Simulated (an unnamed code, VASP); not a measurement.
**One calculation of MgO, two programs**

```
CELL_PARAMETERS angstrom
3.28822 -0.00822 0.00000
-1.65123 2.85179 0.00000
0.00000 0.00000 5.03437
ATOMIC_POSITIONS crystal
Mg 0.33377 0.66667 0.99013
Mg 0.66623 0.33333 0.49013
O 0.33422 0.66667 0.38487
O 0.66578 0.33333 0.88487
```

Change from the starting cell: shear_xy strain -0.5%.

Alike in both runs: task single point; functional HSE06; k mesh 6 × 6 × 4; no spin polarisation.

|  | VASP | unnamed code |
| --- | --- | --- |
| version | VASP 6.6.1 | unnamed code |
| potentials or method | VASP PAW PBE potentials, release 64 (Mg, O) | plane waves, PAW |
| plane-wave cutoff (eV) | 520 | 420 |
| occupations | gaussian, width 0.01 eV | fixed |
| valence electrons in the cell | 16 | 32 |

VASP gave:

| Quantity | Value |
| --- | --- |
| gap on the k mesh at the Fermi level (eV) | 5.13 |
| pressure (GPa) | -0.1 |
| traceless stress, the component that is largest in VASP (GPa) | 0.25 |
| rms of the force components (eV/Å) | 0.004 |

What did the unnamed code give for the same quantities?

gap on the k mesh at the Fermi level (eV): 5.16; pressure (GPa): 0.0; traceless stress, the component that is largest in VASP (GPa): 0.24; rms of the force components (eV/Å): 0.004.

Atom by atom the forces differ by 0.000 eV/Å (rms over components). VASP's potentials hold 16 valence electrons a cell and the unnamed code's 32, so a difference there can come from the potentials and not from the codes. The unnamed code's warnings: stress exchange threshold loose, stress scf threshold loose.

How long it took:

|  | VASP | unnamed code |
| --- | --- | --- |
| wall time | not given | 190 s |
| run on | 4 cores (one MPI rank each) | 2 threads |
| processor | Intel Xeon Platinum 8259CL (Skylake/Cascade Lake) | not recorded |
| launch command | `mpirun -np 4 vasp_std > vasp.out` | `dft run input.yaml --threads 2 --pin off --max-ram 2211MiB --backend cpu --events-out ev --progress --plain --runs-dir out` |

Each time is that of a single run on a shared host, so it is rough. A time includes anything else that the run computed. The unnamed code was a development build. These times show the scale of the cost.
